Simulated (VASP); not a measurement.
VN2:

```xyz
6
Lattice="-2.1507 2.1507 2.4914 2.1507 -2.1507 2.4914 2.1507 2.1507 -2.4914" Properties=species:S:1:pos:R:3 pbc="T T T"
V     0.0000    0.0000    1.2457
V     0.0000    0.0000    3.7370
N     2.6459    0.4951    0.0000
N     1.6556    0.4951    2.4914
N    -0.4951    1.6556    2.4914
N     0.4951    1.6556    0.0000
```

Base run:

- Program: VASP 6.6.1
- Functional: PBE
- Potentials or basis: VASP PAW PBE potentials, release 64 (V_sv, N)
- Cutoff: 520 eV
- k mesh: 8 × 8 × 8
- Occupations: gaussian, width 0.1 eV
- Spin: no spin polarisation

Its results: band gap on the k mesh zero (band 23 reaches 11.62 eV, above the bottom of band 24 at 11.29 eV); pressure -0.3 GPa; largest force 0.387 eV/Å.

Q: The run is repeated on the same cell with these changes: k mesh from 8 × 8 × 8 to 2 × 2 × 2. What comes out?

A: Band gap on the k mesh zero (band 23 reaches 11.54 eV, above the bottom of band 24 at 11.42 eV); pressure 3.1 GPa; largest force 0.003 eV/Å.

Caveats: some runs use coarse meshes; the run has no spin polarisation.

Run times: of two timed runs behind this (PBE single point; inputs of 6 atoms), the shorter needed 6.3 s of wall time and the longer 46 s, on one MPI rank of Intel Xeon 6975P-C (Granite Rapids). Launch command: `mpirun -np 1 vasp_std > vasp.out`. The hosts were shared with other jobs.
